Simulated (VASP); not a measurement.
# HfB2 (P6/mmm) in VASP: further runs, part 2 of 2

VASP 6.6.1. Earlier steps stand in the parts before.

### Step 3. Electric field gradients, PBE (equal xx and yy strain of +2 %)

The input, INCAR:

```
SYSTEM = HfB2
  ALGO = Normal
  EDIFF = 1E-8
  ENCUT = 420
  GGA = PE
  GGA_COMPAT = .FALSE.
  ISIF = 2
  ISMEAR = -1
  LASPH = .TRUE.
  LCHARG = .FALSE.
  LEFG = .TRUE.
  LREAL = .FALSE.
  LWAVE = .FALSE.
  NBANDS = 15
  NELM = 120
  PREC = Accurate
  SIGMA = 0.05
```

The input, KPOINTS:

```
k-points
0
G
  13 13 11
  0 0 0
```

The input, POSCAR:

```
HfB2
1.0
    3.2028001025      0.0000000000      0.0000000000
   -1.6014000513      2.7737062520      0.0000000000
    0.0000000000      0.0000000000      3.4800000000
Hf B
1 2
Direct
    0.0000000000      0.0000000000      0.0000000000
    0.3333333333      0.6666666667      0.5000000000
    0.6666666667      0.3333333333      0.5000000000
```

Potentials or basis: VASP PAW PBE potentials, release 64 (Hf_pv, B).

Command:

```sh
cat potpaw_PBE.64/Hf_pv/POTCAR potpaw_PBE.64/B/POTCAR > POTCAR
mpirun -np 1 vasp_std > vasp.out
```

OUTCAR:

```text
SYSTEM = HfB2
   EDIFF = 1E-8
   ENCUT = 420
   GGA = PE
   ISIF = 2
   ISMEAR = -1
   LASPH = .TRUE.
   LREAL = .FALSE.
   NELM = 120
   PREC = Accurate

 ion  position               nearest neighbor table
   1  0.000  0.000  0.000-   2 2.54   3 2.54   2 2.54   3 2.54   3 2.54   3 2.54   2 2.54   2 2.54
                             3 2.54   3 2.54   2 2.54   2 2.54
   2  0.333  0.667  0.500-   3 1.85   3 1.85   3 1.85   1 2.54   1 2.54   1 2.54   1 2.54   1 2.54
                             1 2.54
   3  0.667  0.333  0.500-   2 1.85   2 1.85   2 1.85   1 2.54   1 2.54   1 2.54   1 2.54   1 2.54
                             1 2.54

  LATTYP: Found a hexagonal cell.
 ALAT       =     3.2028001025
 C/A-ratio  =     1.0865492346

  Lattice vectors:

[... 634 lines left out ...]
  volume of cell :       30.92
      direct lattice vectors                 reciprocal lattice vectors
     3.202800102  0.000000000  0.000000000     0.312226792  0.180264222  0.000000000
    -1.601400051  2.773706252  0.000000000     0.000000000  0.360528444  0.000000000
     0.000000000  0.000000000  3.480000000     0.000000000  0.000000000  0.287356322

 POSITION                                       TOTAL-FORCE (eV/Angst)
 -----------------------------------------------------------------------------------
      0.00000      0.00000      0.00000        -0.000000      0.000000     -0.000000
     -0.00000      1.84914      1.74000        -0.000000      0.000000     -0.000000
      1.60140      0.92457      1.74000         0.000000      0.000000      0.000000
 -----------------------------------------------------------------------------------
    total drift:                               -0.000000      0.000000      0.000000

  FREE ENERGIE OF THE ION-ELECTRON SYSTEM (eV)
  ---------------------------------------------------
  free  energy   TOTEN  =       -26.3601224019 eV

  energy  without entropy=      -26.3580451094  energy(sigma->0) =      -26.35908376

 Electric field gradients (V/A^2)
---------------------------------------------------------------------
 ion       V_xx      V_yy      V_zz      V_xy      V_xz      V_yz
---------------------------------------------------------------------
   1     -34.300   -34.299    68.599     0.000    -0.000     0.000
   2      -0.200    -0.200     0.400    -0.000     0.000    -0.000
   3      -0.200    -0.200     0.400    -0.000     0.000    -0.000
---------------------------------------------------------------------

 Electric field gradients after diagonalization (V/A^2)
 (convention: |V_zz| > |V_xx| > |V_yy|)
----------------------------------------------------------------------
 ion       V_xx      V_yy      V_zz     asymmetry (V_yy - V_xx)/ V_zz
----------------------------------------------------------------------
   1     -34.300   -34.299    68.599       0.000
   2      -0.200    -0.200     0.400       0.000
   3      -0.200    -0.200     0.400       0.000
----------------------------------------------------------------------

           NMR quadrupolar parameters

 Cq : quadrupolar parameter    Cq=e*Q*V_zz/h
 eta: asymmetry parameters     (V_yy - V_xx)/ V_zz
 Q  : nuclear electric quadrupole moment in mb (millibarn)
----------------------------------------------------------------------
 ion       Cq(MHz)       eta       Q (mb)
----------------------------------------------------------------------
   1       0.166       0.000       1.000
   2       0.001       0.000       1.000
   3       0.001       0.000       1.000
----------------------------------------------------------------------
```

stdout:

```text
POSCAR found type information on POSCAR HfB
 POSCAR found :  2 types and       3 ions
 scaLAPACK will be used
 LDA part: xc-table for (Slater+PW92), standard interpolation
 POSCAR, INCAR and KPOINTS ok, starting setup
 FFT: planning ... GRIDC
 FFT: planning ... GRID_SOFT
 FFT: planning ... GRID
 WAVECAR not read
 entering main loop
ion   1

ion   2

ion   3
```

It took 33 s on 1 thread of Intel Xeon Platinum 8259CL at 2.50GHz (Skylake/Cascade Lake), shared host; peak memory 0.17 GiB.

Results:

| Item | Value |
| --- | --- |
| Free energy | -26.3601 eV |
| Pressure | -8.8 GPa |
| Band gap on the k mesh | zero (bands 8 and 9 overlap by 0.94 eV) |
| Largest electric field gradient by atom | Hf +68.6; B +0.4 V/Å² |

Electric field gradients, principal values (V/Å²):
```tsv
atom	least	middle	greatest (by size)
1 Hf	-34.299	-34.300	68.599
2 B	-0.200	-0.200	0.400
3 B	-0.200	-0.200	0.400
```

Caveat: the cell differs from its parent crystal (equal xx and yy strain of +2 %); the stress differs along the axes, from -11 to -4 GPa; without QUAD_EFG the Cq values of the log hold for a quadrupole moment of 1 mb, not for the nuclei; spin-orbit coupling is left out, which moves the levels of the heavy elements.

### Step 4. Electric field gradients, PBE (equal xx and yy strain of +2 %)

The input, INCAR:

```
  ALGO = Normal
  EDIFF = 1E-8
  ENCUT = 420
  GGA = PE
  GGA_COMPAT = F
  ISIF = 2
  ISMEAR = -1
  LASPH = T
  LCHARG = F
  LEFG = T
  LREAL = F
  LWAVE = F
  NBANDS = 15
  NELM = 120
  PREC = Accurate
  SIGMA = 0.05
```

The input, KPOINTS:

```
k-points
0
Gamma
  13 13 11
```

POSCAR is that of step 3.

Potentials or basis: VASP PAW PBE potentials, release 64 (Hf_pv, B).

Command:

```sh
cat potpaw_PBE.64/Hf_pv/POTCAR potpaw_PBE.64/B/POTCAR > POTCAR
mpirun -np 1 vasp_std > vasp.out
```

OUTCAR:

```text
EDIFF = 1E-8
   ENCUT = 420
   GGA = PE
   ISIF = 2
   ISMEAR = -1
   LASPH = T
   LREAL = F
   NELM = 120
   PREC = Accurate

 ion  position               nearest neighbor table
   1  0.000  0.000  0.000-   2 2.54   3 2.54   2 2.54   3 2.54   3 2.54   3 2.54   2 2.54   2 2.54
                             3 2.54   3 2.54   2 2.54   2 2.54
   2  0.333  0.667  0.500-   3 1.85   3 1.85   3 1.85   1 2.54   1 2.54   1 2.54   1 2.54   1 2.54
                             1 2.54
   3  0.667  0.333  0.500-   2 1.85   2 1.85   2 1.85   1 2.54   1 2.54   1 2.54   1 2.54   1 2.54
                             1 2.54

  LATTYP: Found a hexagonal cell.
 ALAT       =     3.2028001025
 C/A-ratio  =     1.0865492346

  Lattice vectors:

 A1 = (   3.2028001025,   0.0000000000,   0.0000000000)
 A2 = (  -1.6014000513,   2.7737062520,   0.0000000000)
 A3 = (   0.0000000000,   0.0000000000,   3.4800000000)

Analysis of symmetry for initial positions (statically):
[... 633 lines left out ...]
     0.000000000  0.000000000  3.480000000     0.000000000  0.000000000  0.287356322

 POSITION                                       TOTAL-FORCE (eV/Angst)
 -----------------------------------------------------------------------------------
      0.00000      0.00000      0.00000        -0.000000      0.000000     -0.000000
     -0.00000      1.84914      1.74000        -0.000000      0.000000     -0.000000
      1.60140      0.92457      1.74000         0.000000      0.000000      0.000000
 -----------------------------------------------------------------------------------
    total drift:                               -0.000000      0.000000      0.000000

  FREE ENERGIE OF THE ION-ELECTRON SYSTEM (eV)
  ---------------------------------------------------
  free  energy   TOTEN  =       -26.3601224019 eV

  energy  without entropy=      -26.3580451094  energy(sigma->0) =      -26.35908376

 Electric field gradients (V/A^2)
---------------------------------------------------------------------
 ion       V_xx      V_yy      V_zz      V_xy      V_xz      V_yz
---------------------------------------------------------------------
   1     -34.300   -34.299    68.599     0.000    -0.000     0.000
   2      -0.200    -0.200     0.400    -0.000     0.000    -0.000
   3      -0.200    -0.200     0.400    -0.000     0.000    -0.000
---------------------------------------------------------------------

 Electric field gradients after diagonalization (V/A^2)
 (convention: |V_zz| > |V_xx| > |V_yy|)
----------------------------------------------------------------------
 ion       V_xx      V_yy      V_zz     asymmetry (V_yy - V_xx)/ V_zz
----------------------------------------------------------------------
   1     -34.300   -34.299    68.599       0.000
   2      -0.200    -0.200     0.400       0.000
   3      -0.200    -0.200     0.400       0.000
----------------------------------------------------------------------

           NMR quadrupolar parameters

 Cq : quadrupolar parameter    Cq=e*Q*V_zz/h
 eta: asymmetry parameters     (V_yy - V_xx)/ V_zz
 Q  : nuclear electric quadrupole moment in mb (millibarn)
----------------------------------------------------------------------
 ion       Cq(MHz)       eta       Q (mb)
----------------------------------------------------------------------
   1       0.166       0.000       1.000
   2       0.001       0.000       1.000
   3       0.001       0.000       1.000
----------------------------------------------------------------------
```

stdout:

```text
POSCAR found type information on POSCAR HfB
 POSCAR found :  2 types and       3 ions
 scaLAPACK will be used
 LDA part: xc-table for (Slater+PW92), standard interpolation
 POSCAR, INCAR and KPOINTS ok, starting setup
 FFT: planning ... GRIDC
 FFT: planning ... GRID_SOFT
 FFT: planning ... GRID
 WAVECAR not read
 entering main loop
ion   1

ion   2

ion   3
```

Wall time 38 s (1 thread of Intel Xeon Platinum 8259CL at 2.50GHz (Skylake/Cascade Lake), shared host); peak memory 0.17 GiB.

Results:

| Quantity | Value |
| --- | --- |
| Free energy | -26.3601 eV |
| Pressure | -8.8 GPa |
| Band gap on the k mesh | zero (bands 8 and 9 overlap by 0.94 eV) |
| Largest electric field gradient by atom | Hf +68.6; B +0.4 V/Å² |

Levels at points of the mesh, in eV from the Fermi level:
```tsv
k point	band 6	band 7	band 8	band 9	band 10	band 11
(0.00, 0.00, 0.00)	-3.07	-2.92	-2.73	3.71	3.71	4.30
```

Electric field gradients, principal values (V/Å²):
| atom | least | middle | greatest (by size) |
| --- | --- | --- | --- |
| 1 Hf | -34.299 | -34.300 | 68.599 |
| 2 B | -0.200 | -0.200 | 0.400 |
| 3 B | -0.200 | -0.200 | 0.400 |

Caveat: the cell differs from its parent crystal (equal xx and yy strain of +2 %); the stress differs along the axes, from -11 to -4 GPa; without QUAD_EFG the Cq values of the log hold for a quadrupole moment of 1 mb, not for the nuclei; spin-orbit coupling is left out, which moves the levels of the heavy elements.
